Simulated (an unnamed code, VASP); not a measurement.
## Two plane-wave programs on Si

The input INCAR:

```
PREC = Accurate
ENCUT = 500
EDIFF = 1E-7
ISMEAR = 0
SIGMA = 0.02
LREAL = F
LASPH = T
NELM = 120
ALGO = Normal
ISIF = 3
LWAVE = F
LCHARG = F
GGA = PE
IBRION = 2
NSW = 100
EDIFFG = -0.002
GGA_COMPAT = F
NELMIN = 4
```

File KPOINTS:

```
regular mesh
0
Gamma
  10 10 10
```

Contents of POSCAR:

```
Si
1.0
    0.0000000000      2.7154705000      2.7154705000
    2.7154705000      0.0000000000      2.7154705000
    2.7154705000      2.7154705000      0.0000000000
Si
2
Direct
    0.0000000000      0.0000000000      0.0000000000
    0.2500000000      0.2500000000      0.2500000000
```

Input for the unnamed code:

```yaml
crystal:
  lattice:
    - [0.0, 2.7154705, 2.7154705]
    - [2.7154705, 0.0, 2.7154705]
    - [2.7154705, 2.7154705, 0.0]
  atoms:
    - { symbol: Si, position: [0.0, 0.0, 0.0] }
    - { symbol: Si, position: [0.25, 0.25, 0.25] }
basis:
  ecutwfc: 420
kpoints:
  mp_grid: { grid: [10, 10, 10] }
hamiltonian:
  xc: pbe
  pseudopotentials: { kind: paw }
scf:
  occupations: { method: gaussian, width: 0.02 }
output:
  forces: true
  stress: true
  eigenvalues: true
  write_density: true
  write_potential: true
  elf: true
  volumetric_format: npy
relax:
  adjacent_minimum: "off"
  f_tol: 0.002
  max_steps: 80
  cell: { stress_tol: 0.02 }
```

Alike in both runs: task relaxation of cell and atoms; functional PBE; k mesh 10 × 10 × 10; occupations gaussian, width 0.02 eV; no spin polarisation.

|  | VASP | unnamed code |
| --- | --- | --- |
| version | VASP 6.6.1 | unnamed code |
| potentials or method | VASP PAW PBE potentials, release 64 (Si) | scalar-relativistic, plane waves, PAW |
| plane-wave cutoff (eV) | 500 | 420 |
| valence electrons in the cell | 8 | 8 |

```csv
,VASP,unnamed code,unnamed code less VASP
"gap on the k mesh at the Fermi level, each at its own relaxed structure (eV)",0.62,0.62,-0.001
relaxed volume (Å³/atom),20.44,20.46,+0.020
relaxed length of the cell vector where the two differ most in proportion (Å),3.867,3.868,+0.0012
```

Time and hardware:

|  | unnamed code | VASP |
| --- | --- | --- |
| wall time | 7.7 s | not given |
| run on | 1 thread | 1 core |
| processor | Arm Neoverse V1 | Intel Xeon (Emerald Rapids) |
| launch command | `dft run input.yaml --threads 1 --pin off --max-ram 3072MiB --backend cpu --events-out ev --progress --plain --runs-dir out` | `mpirun -np 1 vasp_std > vasp.out` |

Each run was timed once on a host shared with other jobs, which can slow it. The unnamed code's time covers its whole relaxation, of 6 steps. The unnamed code was a development build.
